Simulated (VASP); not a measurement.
# ZnPb (Fm-3m) in VASP: single point with PBEsol

Aim: the single point of ZnPb with PBEsol.

Program: VASP 6.6.1. These are calculated values, not measurements. Logs are shortened: lines on timing, memory, paths and dates and some standing lists are left out, and cuts for length are marked.

## (1) The cell of the first run

The structure is cubic, space group Fm-3m (No. 225). Conventional cell: a = 5.745 Å, b = 5.745 Å, c = 5.745 Å, α = 90.00°, β = 90.00°, γ = 90.00°. Within 3.8 Å of Pb (site symmetry m-3m) lie 6 Zn at 2.87 Å. Within 3.8 Å of Zn (site symmetry m-3m) lie 6 Pb at 2.87 Å.

## (2) Single point, PBEsol

Contents of POSCAR:

```
ZnPb
1.0
    0.0000000000      2.8722820000      2.8722820000
    2.8722820000      0.0000000000      2.8722820000
    2.8722820000      2.8722820000      0.0000000000
Pb Zn
1 1
Direct
    0.0000000000      0.0000000000      0.0000000000
    0.5000000000      0.5000000000      0.5000000000
```

Contents of INCAR.step1:

```
SYSTEM = ZnPb
PREC     = Accurate       ! precision mode
ENCUT    = 400            ! plane-wave cutoff, eV
EDIFF    = 1E-6           ! SCF threshold, eV
ISMEAR   = -1             ! smearing method
SIGMA    = 0.1            ! smearing width, eV
LREAL    = .False.        ! projectors in reciprocal space
LASPH    = .True.         ! aspherical terms in the spheres
NELM     = 120            ! most SCF steps
ALGO     = Normal         ! electronic algorithm
ISIF     = 2              ! what is computed and relaxed
LWAVE    = .False.        ! write WAVECAR
LCHARG   = .True.         ! write CHGCAR
GGA      = PS             ! functional
NBANDS   = 20             ! bands
GGA_COMPAT= .False.      
NEDOS    = 2001           ! points of the DOS
LORBIT   = 11             ! projections on sites
```

Contents of KPOINTS.step1:

```
regular mesh
0
Gamma
  10 10 10
  0 0 0
```

Contents of INCAR.step2:

```
SYSTEM = ZnPb
PREC     = Accurate       ! precision mode
ENCUT    = 400            ! plane-wave cutoff, eV
EDIFF    = 1E-6           ! SCF threshold, eV
ISMEAR   = -5             ! smearing method
SIGMA    = 0.1            ! smearing width, eV
LREAL    = .False.        ! projectors in reciprocal space
LASPH    = .True.         ! aspherical terms in the spheres
NELM     = 120            ! most SCF steps
ALGO     = Normal         ! electronic algorithm
ISIF     = 2              ! what is computed and relaxed
LWAVE    = .False.        ! write WAVECAR
LCHARG   = .False.        ! write CHGCAR
GGA      = PS             ! functional
LORBIT   = 11             ! projections on sites
NBANDS   = 20             ! bands
NEDOS    = 2001           ! points of the DOS
ICHARG   = 11             ! starting density
GGA_COMPAT= .False.
```

Contents of KPOINTS.step2:

```
regular mesh
0
Gamma
  15 15 15
  0 0 0
```

Potentials or basis: VASP PAW PBE potentials, release 64 (Pb_d, Zn).

On the command line:

```console
cat potpaw_PBE.64/Pb_d/POTCAR potpaw_PBE.64/Zn/POTCAR > POTCAR
cp INCAR.step1 INCAR
cp KPOINTS.step1 KPOINTS
mpirun -np 1 vasp_std > vasp.out
cp INCAR.step2 INCAR
cp KPOINTS.step2 KPOINTS
mpirun -np 1 vasp_std > vasp.out
```

OUTCAR:

```text
SYSTEM = ZnPb
   PREC = Accurate
   ENCUT = 400
   EDIFF = 1E-6
   ISMEAR = -5
   LREAL = .False.
   LASPH = .True.
   NELM = 120
   ISIF = 2
   GGA = PS
   LORBIT = 11
   ICHARG = 11

 ion  position               nearest neighbor table
   1  0.000  0.000  0.000-   2 2.87   2 2.87   2 2.87   2 2.87   2 2.87   2 2.87
   2  0.500  0.500  0.500-   1 2.87   1 2.87   1 2.87   1 2.87   1 2.87   1 2.87

  LATTYP: Found a face centered cubic cell.
 ALAT       =     5.7445640000

  Lattice vectors:

 A1 = (   0.0000000000,   2.8722820000,   2.8722820000)
 A2 = (   2.8722820000,   0.0000000000,   2.8722820000)
 A3 = (   2.8722820000,   2.8722820000,   0.0000000000)

Analysis of symmetry for initial positions (statically):
=====================================================================
 Subroutine PRICEL returns:
 Original cell was already a primitive cell.

 Routine SETGRP: Setting up the symmetry group for a
 face centered cubic supercell.

 Subroutine GETGRP returns: Found 48 space group operations
 (whereof 48 operations were pure point group operations)
 out of a pool of 48 trial point group operations.

The static configuration has the point symmetry O_h .

Analysis of symmetry for dynamics (positions and initial velocities):
=====================================================================
 Subroutine PRICEL returns:
 Original cell was already a primitive cell.

 Routine SETGRP: Setting up the symmetry group for a
 face centered cubic supercell.

 Subroutine GETGRP returns: Found 48 space group operations
 (whereof 48 operations were pure point group operations)
 out of a pool of 48 trial point group operations.

The dynamic configuration has the point symmetry O_h .

 Subroutine INISYM returns: Found 48 space group operations
 (whereof 48 operations are pure point group operations),
 and found     1 'primitive' translations

----------------------------------------------------------------------------------------

                                     Primitive cell

  volume of cell :      47.3927

  direct lattice vectors                    reciprocal lattice vectors
     0.000000000  2.872282000  2.872282000    -0.174077615  0.174077615  0.174077615
     2.872282000  0.000000000  2.872282000     0.174077615 -0.174077615  0.174077615
     2.872282000  2.872282000  0.000000000     0.174077615  0.174077615 -0.174077615

  length of vectors
     4.062020159  4.062020159  4.062020159     0.301511274  0.301511274  0.301511274

  position of ions in fractional coordinates (direct lattice)
     0.000000000  0.000000000  0.000000000
     0.500000000  0.500000000  0.500000000

  ion indices of the primitive-cell ions
   primitive index   ion index
                 1           1
                 2           2

----------------------------------------------------------------------------------------

 KPOINTS: regular mesh

Automatic generation of k-mesh.
 Grid dimensions read from file:
 generate k-points for:   15   15   15

 Generating k-lattice:

  Cartesian coordinates                     Fractional coordinates (reciprocal lattice)
    -0.011605174  0.011605174  0.011605174     0.066666667  0.000000000  0.000000000
     0.011605174 -0.011605174  0.011605174     0.000000000  0.066666667  0.000000000
     0.011605174  0.011605174 -0.011605174     0.000000000  0.000000000  0.066666667

  Length of vectors
     0.020100752  0.020100752  0.020100752

  Shift w.r.t. Gamma in fractional coordinates (k-lattice)
     0.000000000  0.000000000  0.000000000

 TETIRR: Found    484 inequivalent tetrahedra from    20250

 Subroutine IBZKPT returns following result:
 ===========================================

 Found    120 irreducible k-points:

 Following reciprocal coordinates:
            Coordinates               Weight
  0.000000  0.000000  0.000000      1.000000
  0.066667  0.000000  0.000000      8.000000
  0.133333  0.000000  0.000000      8.000000
  0.200000  0.000000  0.000000      8.000000
  0.266667  0.000000  0.000000      8.000000
  0.333333  0.000000  0.000000      8.000000
[... 16 lines left out ...]
  0.133333  0.133333  0.000000      6.000000
  0.200000  0.133333  0.000000     24.000000
 [... further k-points ...]
   k-points           NKPTS =    120   k-points in BZ     NKDIM =    120   number of bands    NBANDS=     20
   number of dos      NEDOS =   2001   number of ions     NIONS =      2
   total plane-waves  NPLWV =  21952
   dimension x,y,z NGX =    28 NGY =   28 NGZ =   28
   dimension x,y,z NGXF=    56 NGYF=   56 NGZF=   56
   ions per type =               1   1
   NGX,Y,Z   is equivalent  to a cutoff of  11.46, 11.46, 11.46 a.u.
   NGXF,Y,Z  is equivalent  to a cutoff of  22.92, 22.92, 22.92 a.u.
 SYSTEM =  ZnPb
   PREC   = accura    normal or accurate (medium, high low for compatibility)
   ISTART =      0    job   : 0-new  1-cont  2-samecut
   ICHARG =     11    charge: 1-file 2-atom 10-const
   ISPIN  =      1    spin polarized calculation?
   LNONCOLLINEAR =      F non collinear calculations
   LSORBIT =      F    spin-orbit coupling
   LASPH  =      T    aspherical Exc in radial PAW
   ENCUT  =  400.0 eV  29.40 Ry    5.42 a.u.   6.62  6.62  6.62*2*pi/ulx,y,z
   NELM   =    120;   NELMIN=  2; NELMDL=  0     # of ELM steps
   EDIFF  = 0.1E-05   stopping-criterion for ELM
   LREAL  =      F    real-space projection
   EDIFFG = 0.1E-04   stopping-criterion for IOM
   NSW    =      0    number of steps for IOM
   IBRION =     -1    ionic relax: 0-MD 1-quasi-New 2-CG
   NFREE  =      0    steps in history (QN), initial steepest desc. (CG)
   ISIF   =      2    stress and relaxation
   ISYM   =      2    0-nonsym 1-usesym 2-fastsym
   POTIM  = 0.5000    time-step for ionic-motion
   TEBEG  =    0.0;   TEEND  =   0.0 temperature during run
   PSTRESS=    0.0 pullay stress
   NELECT =      26.0000    total number of electrons
   NUPDOWN=      -1.0000    fix difference up-down
   EMIN   =  10.00;   EMAX   =-10.00  energy-range for DOS
   EFERMI =   0.00;   METHOD = LEGACY
   ISMEAR =    -5;   SIGMA  =   0.10  broadening in eV -4-tet -1-fermi 0-gaus
   EFERMI_NEDOS =   21; number of points for ismear=-14 and -15
   IALGO  =     38    algorithm
   IMIX   =      4    mixing-type and parameters
     AMIX     =   0.40;   BMIX     =  1.00
     AMIX_MAG =   1.60;   BMIX_MAG =  1.00
  volume/ion in A,a.u.               =      23.70       159.91
  Fermi-wavevector in a.u.,A,eV,Ry     =   1.340177  2.532568 24.437081  1.796075
  Thomas-Fermi vector in A             =   2.468511
   LORBIT       =     11    0 simple, 1 ext, 2 COOP (PROOUT), +10 PAW based schemes
   GGA     = PS    functional components
   LHFCALC =     F    Hartree Fock is set to
   AEXX    =    0.0000 exact exchange contribution
   IVDW    =     0    specifies the selected vdW correction
   LEPSILON=     F    determine dielectric tensor
   LRPA    =     F    only Hartree local field effects (RPA)
 non-spin polarized calculation
 Fermi weights with tetrahedron method with Bloechl corrections
  energy-cutoff  :      400.00
  volume of cell :       47.39
 maximum number of plane-waves:       884

 number of electron      26.0000010 magnetization

 Free energy of the ion-electron system (eV)
  ---------------------------------------------------
  ext. energy  EPLUGINS =         0.00000000
  ---------------------------------------------------
  free energy    TOTEN  =        -5.08665424 eV

  energy without entropy =       -5.08665424  energy(sigma->0) =       -5.08665424

 E-fermi :   5.1143     XC(G=0): -10.5618

 val. band max:        5.2323445711   @ k =   0.1333   0.1333   0.0000
 cond. band min:       4.9897321035   @ k =  -0.4667   0.4667   0.0000
 fundamental gap:     -0.2426124676
 Fermi energy:         5.1142983911

 k-point     1 :       0.0000    0.0000    0.0000
  band No.  band energies     occupation
      1     -11.6962      2.00000
      2     -11.6962      2.00000
      3     -11.6573      2.00000
      4     -11.6573      2.00000
      5     -11.6573      2.00000
      6      -6.0211      2.00000
[... 12 lines left out ...]
     19      13.3547      0.00000
     20      13.4543      0.00000

 k-point     2 :       0.0667    0.0000    0.0000
  band No.  band energies     occupation
      1     -11.6959      2.00000
      2     -11.6959      2.00000
      3     -11.6568      2.00000
      4     -11.6550      2.00000
      5     -11.6550      2.00000
      6      -5.9620      2.00000
[... 12 lines left out ...]
     19      13.0735      0.00000
     20      13.5686      0.00000

 k-point     3 :       0.1333    0.0000    0.0000
  band No.  band energies     occupation
      1     -11.6957      2.00000
      2     -11.6957      2.00000
      3     -11.6556      2.00000
      4     -11.6479      2.00000
      5     -11.6479      2.00000
      6      -5.7853      2.00000
[... 12 lines left out ...]
     19      12.5657      0.00000
     20      13.9044      0.00000

 k-point     4 :       0.2000    0.0000    0.0000
  band No.  band energies     occupation
      1     -11.6965      2.00000
      2     -11.6964      2.00000
      3     -11.6539      2.00000
      4     -11.6361      2.00000
      5     -11.6361      2.00000
      6      -5.4949      2.00000
[... 429 lines left out ...]
 k-point    23 :       0.1333    0.1333    0.0000
  band No.  band energies     occupation
      1     -11.7005      2.00000
      2     -11.6896      2.00000
      3     -11.6643      2.00000
      4     -11.6413      2.00000
      5     -11.6413      2.00000
      6      -5.7092      2.00000
[... 12 lines left out ...]
     19      13.7218      0.00000
     20      14.6869      0.00000

 k-point    24 :       0.2000    0.1333    0.0000
  band No.  band energies     occupation
      1     -11.7032      2.00000
      2     -11.6874      2.00000
      3     -11.6659      2.00000
      4     -11.6331      2.00000
      5     -11.6315      2.00000
      6      -5.4997      2.00000
[... 12 lines left out ...]
     19      13.6435      0.00000
     20      15.1499      0.00000

 [... further k-points ...]

------------------------ aborting loop because EDIFF is reached ----------------------------------------

  FORCE on cell =-STRESS in cart. coord.  units (eV):
  Direction    XX          YY          ZZ          XY          YZ          ZX
  --------------------------------------------------------------------------------------
  -------------------------------------------------------------------------------------
  Total        0.0062911      0.0062911      0.0062911     -0.0000000     -0.0000000      0.0000000
  in kB        0.2126798      0.2126798      0.2126798     -0.0000000     -0.0000000      0.0000000
  external PRESSURE =       0.2126798 kB  Pullay stress =       0.0000000 kB

 VOLUME and BASIS-vectors are now :
 -----------------------------------------------------------------------------
  energy-cutoff  :      400.00
  volume of cell :       47.39
      direct lattice vectors                 reciprocal lattice vectors
     0.000000000  2.872282000  2.872282000    -0.174077615  0.174077615  0.174077615
     2.872282000  0.000000000  2.872282000     0.174077615 -0.174077615  0.174077615
     2.872282000  2.872282000  0.000000000     0.174077615  0.174077615 -0.174077615

 POSITION                                       TOTAL-FORCE (eV/Angst)
 -----------------------------------------------------------------------------------
      0.00000      0.00000      0.00000        -0.000000     -0.000000     -0.000000
      2.87228      2.87228      2.87228         0.000000      0.000000      0.000000
 -----------------------------------------------------------------------------------
    total drift:                                0.000000      0.000000      0.000000

  FREE ENERGIE OF THE ION-ELECTRON SYSTEM (eV)
  ---------------------------------------------------
  free  energy   TOTEN  =        -5.0866542410 eV

  energy  without entropy=       -5.0866542410  energy(sigma->0) =       -5.08665424

 total charge

# of ion       s       p       d       tot
------------------------------------------
    1        1.338   0.863   9.809  12.010
    2        0.672   0.342   9.719  10.733
--------------------------------------------------
tot          2.010   1.205  19.529  22.743
```

Run time: 63 s. Hardware: 1 thread of Intel Xeon (Emerald Rapids), shared host; peak memory 0.2 GiB.

What came out:

| Property | Result |
| --- | --- |
| Valence electrons inside the program's atomic spheres | Pb 12.01; Zn 10.73 |

Levels at points of the mesh, in eV from the Fermi level:
```
           k point  band 11  band 12  band 13  band 14  band 15  band 16
(0.00, 0.00, 0.00)    -7.22     2.35     2.35     2.35     2.55     8.01
```

Caveat: the PAW data sets were made with another functional, which shifts forces and pressure a little; spin-orbit coupling is left out, which moves the levels of the heavy elements.
